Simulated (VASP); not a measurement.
# NaTi3 (Pm-3m) in VASP: relaxation of cell and atoms with PBE

Aim: the relaxation of cell and atoms of NaTi3 with PBE.

All numbers are computed with VASP 6.6.1; they aren't measurements. Logs are shortened: lines on timing, memory, paths and dates and some standing lists are left out, and cuts for length are marked.

## Step 1: The cell of the first run

The structure is cubic, space group Pm-3m (No. 221). The conventional cell has a = 3.976 Å, b = 3.976 Å, c = 3.976 Å, α = 90.00°, β = 90.00°, γ = 90.00°. Na (site symmetry m-3m) has 12 Ti at 2.81 Å within 3.7 Å. Ti (site symmetry 4/mmm) has 4 Na at 2.81 Å and 8 Ti at 2.81 Å within 3.7 Å.

## Step 2: Relaxation of cell and atoms, PBE

INCAR reads:

```
PREC = Accurate ; ENCUT = 550
EDIFF = 1E-7 ; ISMEAR = 0
SIGMA = 0.1 ; LREAL = F
LASPH = T ; NELM = 300
ALGO = All ; ISIF = 3
LWAVE = F ; LCHARG = F
GGA = PE ; IBRION = 2
NSW = 90 ; EDIFFG = -0.04
GGA_COMPAT = F ; NELMIN = 4
ISEARCH = 1 ; KPAR = 4
```

KPOINTS reads:

```
regular mesh
0
Gamma
  4 4 4
```

POSCAR reads:

```
NaTi3
1.0
    3.9758424705      0.0000000000      0.0000000000
    0.0000000000      3.9758424705      0.0000000000
    0.0000000000      0.0000000000      3.9758424705
Na Ti
1 3
Direct
    0.0000000000      0.0000000000      0.0000000000
    0.0000000000      0.5000000000      0.5000000000
    0.5000000000      0.0000000000      0.5000000000
    0.5000000000      0.5000000000      0.0000000000
```

Potentials or basis: VASP PAW PBE potentials, release 64 (Na_pv, Ti_sv).

Command:

```sh
$ cat potpaw_PBE.64/Na_pv/POTCAR potpaw_PBE.64/Ti_sv/POTCAR > POTCAR
$ mpirun -np 4 vasp_std > vasp.out
```

OUTCAR:

```text
PREC = Accurate
   ENCUT = 550
   EDIFF = 1E-7
   ISMEAR = 0
   LREAL = F
   LASPH = T
   NELM = 300
   ISIF = 3
   GGA = PE
   IBRION = 2
   NSW = 90
   EDIFFG = -0.04
   NELMIN = 4

 ion  position               nearest neighbor table
   1  0.000  0.000  0.000-   2 2.81   3 2.81   4 2.81   2 2.81   3 2.81   2 2.81   4 2.81   2 2.81
                             3 2.81   4 2.81   3 2.81   4 2.81
   2  0.000  0.500  0.500-   1 2.81   3 2.81   4 2.81   1 2.81   4 2.81   1 2.81   3 2.81   1 2.81
                             3 2.81   4 2.81   4 2.81   3 2.81
   3  0.500  0.000  0.500-   1 2.81   2 2.81   4 2.81   1 2.81   4 2.81   2 2.81   4 2.81   4 2.81
                             1 2.81   2 2.81   1 2.81   2 2.81
   4  0.500  0.500  0.000-   1 2.81   2 2.81   3 2.81   2 2.81   3 2.81   1 2.81   3 2.81   3 2.81
                             1 2.81   2 2.81   2 2.81   1 2.81

  LATTYP: Found a simple cubic cell.
 ALAT       =     3.9758424705

  Lattice vectors:

 A1 = (   3.9758424705,   0.0000000000,   0.0000000000)
 A2 = (   0.0000000000,   3.9758424705,   0.0000000000)
 A3 = (   0.0000000000,   0.0000000000,   3.9758424705)

Analysis of symmetry for initial positions (statically):
=====================================================================
 Subroutine PRICEL returns:
 Original cell was already a primitive cell.

 Routine SETGRP: Setting up the symmetry group for a
 simple cubic supercell.

 Subroutine GETGRP returns: Found 48 space group operations
 (whereof 48 operations were pure point group operations)
 out of a pool of 48 trial point group operations.

The static configuration has the point symmetry O_h .

Analysis of symmetry for dynamics (positions and initial velocities):
=====================================================================
 Subroutine PRICEL returns:
 Original cell was already a primitive cell.

 Routine SETGRP: Setting up the symmetry group for a
 simple cubic supercell.

 Subroutine GETGRP returns: Found 48 space group operations
 (whereof 48 operations were pure point group operations)
 out of a pool of 48 trial point group operations.

The dynamic configuration has the point symmetry O_h .

 Subroutine INISYM returns: Found 48 space group operations
 (whereof 48 operations are pure point group operations),
 and found     1 'primitive' translations

[... 72 lines left out ...]
   NGXF,Y,Z  is equivalent  to a cutoff of  25.09, 25.09, 25.09 a.u.
 SYSTEM =  unknown system
   PREC   = accura    normal or accurate (medium, high low for compatibility)
   ISTART =      0    job   : 0-new  1-cont  2-samecut
   ICHARG =      2    charge: 1-file 2-atom 10-const
   ISPIN  =      1    spin polarized calculation?
   LNONCOLLINEAR =      F non collinear calculations
   LSORBIT =      F    spin-orbit coupling
   LASPH  =      T    aspherical Exc in radial PAW
   ENCUT  =  550.0 eV  40.42 Ry    6.36 a.u.   7.60  7.60  7.60*2*pi/ulx,y,z
   NELM   =    300;   NELMIN=  4; NELMDL= -5     # of ELM steps
   EDIFF  = 0.1E-06   stopping-criterion for ELM
   LREAL  =      F    real-space projection
   EDIFFG = -.4E-01   stopping-criterion for IOM
   NSW    =     90    number of steps for IOM
   IBRION =      2    ionic relax: 0-MD 1-quasi-New 2-CG
   NFREE  =      1    steps in history (QN), initial steepest desc. (CG)
   ISIF   =      3    stress and relaxation
   ISYM   =      2    0-nonsym 1-usesym 2-fastsym
   POTIM  = 0.5000    time-step for ionic-motion
   TEBEG  =    0.0;   TEEND  =   0.0 temperature during run
   PSTRESS=    0.0 pullay stress
   NELECT =      43.0000    total number of electrons
   NUPDOWN=      -1.0000    fix difference up-down
   EMIN   =  10.00;   EMAX   =-10.00  energy-range for DOS
   EFERMI =   0.00;   METHOD = LEGACY
   ISMEAR =     0;   SIGMA  =   0.10  broadening in eV -4-tet -1-fermi 0-gaus
   EFERMI_NEDOS =   21; number of points for ismear=-14 and -15
   IALGO  =     58    algorithm
   IMIX   =      4    mixing-type and parameters
     AMIX     =   0.40;   BMIX     =  1.00
     AMIX_MAG =   1.60;   BMIX_MAG =  1.00
  volume/ion in A,a.u.               =      15.71       106.03
  Fermi-wavevector in a.u.,A,eV,Ry     =   1.442564  2.726051 28.313608  2.080991
  Thomas-Fermi vector in A             =   2.561070
   LORBIT       =      0    0 simple, 1 ext, 2 COOP (PROOUT), +10 PAW based schemes
   GGA     = PE    functional components
   LHFCALC =     F    Hartree Fock is set to
   AEXX    =    0.0000 exact exchange contribution
   IVDW    =     0    specifies the selected vdW correction
   LEPSILON=     F    determine dielectric tensor
   LRPA    =     F    only Hartree local field effects (RPA)
 conjugate gradient relaxation of ions
 non-spin polarized calculation
 Gauss-broadening in eV      SIGMA  =   0.10
  energy-cutoff  :      550.00
  volume of cell :       62.85
 maximum number of plane-waves:      1856
   NGX = 15   NGY = 15   NGZ = 15

--------------------------------------- Ionic step        1  -------------------------------------------

 number of electron      42.9999984 magnetization

 Free energy of the ion-electron system (eV)
  ---------------------------------------------------
  ext. energy  EPLUGINS =         0.00000000
  ---------------------------------------------------
  free energy    TOTEN  =       -21.44399783 eV

  energy without entropy =      -21.41143101  energy(sigma->0) =      -21.42771442

------------------------ aborting loop because EDIFF is reached ----------------------------------------

  FORCE on cell =-STRESS in cart. coord.  units (eV):
  Direction    XX          YY          ZZ          XY          YZ          ZX
  --------------------------------------------------------------------------------------
  -------------------------------------------------------------------------------------
  Total        6.7273116      6.7273116      6.7273116      0.0000000      0.0000000      0.0000000
  in kB      171.5001965    171.5001965    171.5001965      0.0000000      0.0000000      0.0000000
  external PRESSURE =     171.5001965 kB  Pullay stress =       0.0000000 kB
[... 63 lines left out ...]
--------------------------------------- Ionic step        3  -------------------------------------------

 number of electron      42.9999979 magnetization

 Free energy of the ion-electron system (eV)
  ---------------------------------------------------
  ext. energy  EPLUGINS =         0.00000000
  ---------------------------------------------------
  free energy    TOTEN  =       -22.02774001 eV

  energy without entropy =      -21.98676869  energy(sigma->0) =      -22.00725435

 E-fermi :   6.0879     XC(G=0): -10.5219

 val. band max:        6.0797441712   @ k =   0.5000   0.2500   0.0000
 cond. band min:       6.1064796879   @ k =   0.5000   0.5000   0.2500
 fundamental gap:      0.0267355167
 Fermi energy:         6.0878816161

 k-point     1 :       0.0000    0.0000    0.0000
  band No.  band energies     occupation
      1     -50.6745      2.00000
      2     -50.5872      2.00000
      3     -50.5872      2.00000
      4     -27.0514      2.00000
      5     -27.0514      2.00000
      6     -27.0514      2.00000
[... 300 lines left out ...]
  FREE ENERGIE OF THE ION-ELECTRON SYSTEM (eV)
  ---------------------------------------------------
  free  energy   TOTEN  =       -22.0277400116 eV

  energy  without entropy=      -21.9867689759  energy(sigma->0) =      -22.00725449

 reached required accuracy - stopping structural energy minimisation
```

OSZICAR:

```text
N       E                     dE             d eps       ncg     rms           ort
DAV:   1     0.543388359629E+03    0.54339E+03   -0.24217E+04   250   0.236E+03
DAV:   2     0.425276011926E+02   -0.50086E+03   -0.49787E+03   250   0.625E+02
[... 136 lines left out ...]
CGA:  31    -0.220277396519E+02   -0.25806E-06   -0.25976E-06   250   0.436E-06  -0.370E-07
CGA:  32    -0.220277398238E+02   -0.17194E-06   -0.17311E-06   250   0.265E-06   0.320E-07
 trl  33    -0.220277399271E+02   -0.10329E-06   -0.10618E-06   250   0.284E-06   0.634E-07
CGA:  34    -0.220277399282E+02   -0.10444E-06   -0.10618E-06   250   0.176E-06   0.388E-07
 trl  35    -0.220277400114E+02   -0.83109E-07   -0.84116E-07   250   0.202E-06   0.506E-07
CGA:  36    -0.220277400116E+02   -0.83382E-07   -0.84116E-07   250   0.132E-06   0.436E-07
   3 F= -.22027740E+02 E0= -.22007254E+02  d E =-.583742E+00
```

Wall time 48 s (4 MPI ranks of Intel Xeon 6975P-C (Granite Rapids), shared host); peak memory 0.17 GiB.

What came out:

```yaml
Free_energy: -22.0277 eV
Relaxed_volume: 18.81 Å³/atom
Relaxed_cell: a = 4.221 Å, b = 4.221 Å, c = 4.221 Å, α = 90.00°, β = 90.00°, γ = 90.00°
Space_group_after_relaxing_to_0.1_Å: Pm-3m (No. 221)
Energy_gained_by_relaxing: 145.9 meV/atom
Ionic_steps: 3
Pressure_after_relaxing: 0.1 GPa
Band_gap_on_the_k_mesh: zero (an odd number of electrons rules out a gap without spin polarisation)
```

Step by step:
| step | energy change (eV) | largest force (eV/Å) | pressure (GPa) | volume (Å³) |
| --- | --- | --- | --- | --- |
| 1 | 0.0000 | 0.0000 | 17.15 | 62.85 |
| 2 | -0.5396 | 0.0000 | -3.33 | 79.42 |
| 3 | -0.5837 | 0.0000 | 0.11 | 75.22 |

Final structure:
```
Na Ti
1.0
     4.22136    0.00000    0.00000
     0.00000    4.22136    0.00000
     0.00000    0.00000    4.22136
Na Ti
1 3
Direct
  0.00000 0.00000 0.00000
  0.00000 0.50000 0.50000
  0.50000 0.00000 0.50000
  0.50000 0.50000 0.00000
```

Caveat: the k points lie up to 0.37 Å⁻¹ apart in the final cell, too coarse for converged energies and pressures of a metal; the volume moved by over 15 % at a fixed basis, so the end points are rough.

The gap in the log of VASP goes by the Fermi energy; the results here count the filled bands.